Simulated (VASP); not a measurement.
SiS2, 3 atoms in the cell. The structure is trigonal, space group P-3m1 (No. 164). Conventional cell: a = 3.335 Å, b = 3.335 Å, c = 5.989 Å, α = 90.00°, β = 90.00°, γ = 120.00°. Si (site symmetry -3m) has 6 S at 2.34 Å within 3.1 Å. Within 3.1 Å of S (site symmetry 3m) lie 3 Si at 2.34 Å.  This cell differs from its parent crystal: volume changed by +5%.

```yaml
Program: VASP 6.6.1
Task: single point
Functional: PBE
Potentials_or_basis: VASP PAW PBE potentials, release 64 (Si, S)
Cutoff: 500 eV
k_mesh: 6 × 6 × 2
Occupations: gaussian, width 0.01 eV
Spin: no spin polarisation
Dipole_correction: no
Further_INCAR_settings: ALGO = Normal; EDIFF = 1e-06; NBANDS = 15
```

Potentials or basis: VASP PAW PBE potentials, release 64 (Si, S).

Run with:

```bash
$ cat potpaw_PBE.64/Si/POTCAR potpaw_PBE.64/S/POTCAR > POTCAR
$ mpirun -np 1 vasp_std > vasp.out
```

Hardware: 1 thread of Intel Xeon 8259CL (shared host).

How long does it take, and how much memory?

It took 14 s on 1 thread of Intel Xeon 8259CL, with other jobs on the host, peak memory 0.16 GiB. Counts: scf iterations 12, k points 14.
